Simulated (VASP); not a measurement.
**FeSi16 (a cell with a defect): single point with PBEsol**

FeSi16 (a cell with a defect):

```
Si Fe
1.0
     0.00000    5.43000    5.43000
     5.43000    0.00000    5.43000
     5.43000    5.43000    0.00000
Si Fe
16 1
Direct
  0.99455 0.01398 0.02610
  0.14313 0.10908 0.14074
  0.01951 0.99948 0.52642
  0.10248 0.15599 0.65522
  0.00602 0.49634 0.00055
  0.07580 0.63716 0.15768
  0.97608 0.54221 0.53368
  0.16781 0.62705 0.61098
  0.53407 0.96589 0.00028
  0.59885 0.10940 0.16180
  0.48784 0.98859 0.54973
  0.65607 0.10513 0.63592
  0.44102 0.47145 0.01789
  0.61806 0.58752 0.11922
  0.54233 0.46749 0.50901
  0.61455 0.61372 0.65401
  0.82184 0.36411 0.91735
```

```
Program                : VASP 6.6.1
Task                   : single point
Functional             : PBEsol
Potentials or basis    : VASP PAW PBE potentials, release 64 (Si, Fe)
Cutoff                 : 520 eV
k mesh                 : 2 × 2 × 2
Occupations            : fermi-dirac, width 0.02 eV
Spin                   : collinear spin, ferromagnetic start
Starting moments       : [0.0, 0.0, 0.0, 0.0, 0.0, 0.0, 0.0, 0.0, 0.0, 0.0, 0.0, 0.0, 0.0, 0.0, 0.0, 0.0, 1.54] μB
Dipole correction      : no
Further INCAR settings : LREAL = Auto; ALGO = Normal; EDIFF = 1e-06; NBANDS = 54
```

```
Pressure                                              : -1.0 GPa
Largest force                                         : 1.556 eV/Å
Net moment                                            : 0.50 μB per cell
Site moments                                          : Si +0.00, -0.00, +0.01 (each value once); Fe +0.45 μB
Valence electrons inside the program's atomic spheres : Si 1.70, 1.66, 1.69, 1.67, 1.64, 1.68, 1.65, 1.73 (each value once); Fe 7.48
```

Forces in eV/Å, atoms in the order of the input:
```
Si  -0.570  0.076 -1.446
Si   0.859  0.530  0.961
Si  -0.895 -0.283  0.533
Si  -0.056  0.055  0.571
Si  -1.157 -0.256 -0.216
Si   0.382 -0.117  0.282
Si  -1.092  0.382 -0.292
Si   1.030  0.958 -0.146
Si   0.565  0.066 -0.974
Si   0.015  0.450  0.141
Si  -0.072 -0.687  0.270
Si  -0.225 -0.114 -0.558
Si   0.216  0.481  0.246
Si   0.725  0.530  0.038
Si  -0.260 -1.460  0.462
Si   0.498  0.029 -0.260
Fe   0.039 -0.642  0.386
```

Stress tensor (GPa, compression positive):
```
-1.31 -0.12  0.79
-0.12 -1.24  1.02
 0.79  1.02 -0.32
```

Levels at points of the mesh, in eV from the Fermi level:
Spin up:
```tsv
k point	band 34	band 35	band 36	band 37	band 38	band 39
(0.00, 0.00, 0.00)	-0.45	-0.22	-0.12	0.17	0.34	0.38
(0.50, 0.00, 0.00)	-0.65	-0.57	-0.20	0.19	0.65	0.92
(0.00, 0.50, 0.00)	-0.71	-0.43	-0.38	-0.17	0.97	1.09
(0.00, 0.00, 0.50)	-0.77	-0.56	-0.27	0.06	0.86	1.06
(0.50, 0.50, 0.50)	-0.60	-0.41	-0.13	0.11	0.72	1.03
(0.50, 0.50, 0.00)	-0.91	-0.55	-0.44	0.31	0.81	1.19
(0.00, 0.50, 0.50)	-0.88	-0.50	-0.33	-0.04	0.79	1.08
(0.50, 0.00, 0.50)	-0.87	-0.63	-0.43	0.11	0.86	1.21
```
Spin down:
```
           k point  band 34  band 35  band 36  band 37  band 38  band 39
(0.00, 0.00, 0.00)    -0.43    -0.15    -0.02     0.28     0.39     0.40
(0.50, 0.00, 0.00)    -0.49    -0.37     0.03     0.36     0.68     0.95
(0.00, 0.50, 0.00)    -0.52    -0.33    -0.15     0.03     1.01     1.10
(0.00, 0.00, 0.50)    -0.56    -0.36    -0.09     0.23     0.92     1.09
(0.50, 0.50, 0.50)    -0.45    -0.25     0.09     0.20     0.77     1.05
(0.50, 0.50, 0.00)    -0.54    -0.27    -0.22     0.53     0.86     1.24
(0.00, 0.50, 0.50)    -0.65    -0.31    -0.09     0.30     0.84     1.13
(0.50, 0.00, 0.50)    -0.51    -0.37    -0.25     0.33     0.92     1.26
```

Run time: 33 min on 1 thread of Oxide Virtual Turin-like Processor, with other jobs on the host, peak memory 0.7 GiB.

Caveat: the k points lie up to 0.50 Å⁻¹ apart; the PAW data sets were made with another functional, which shifts forces and pressure a little.
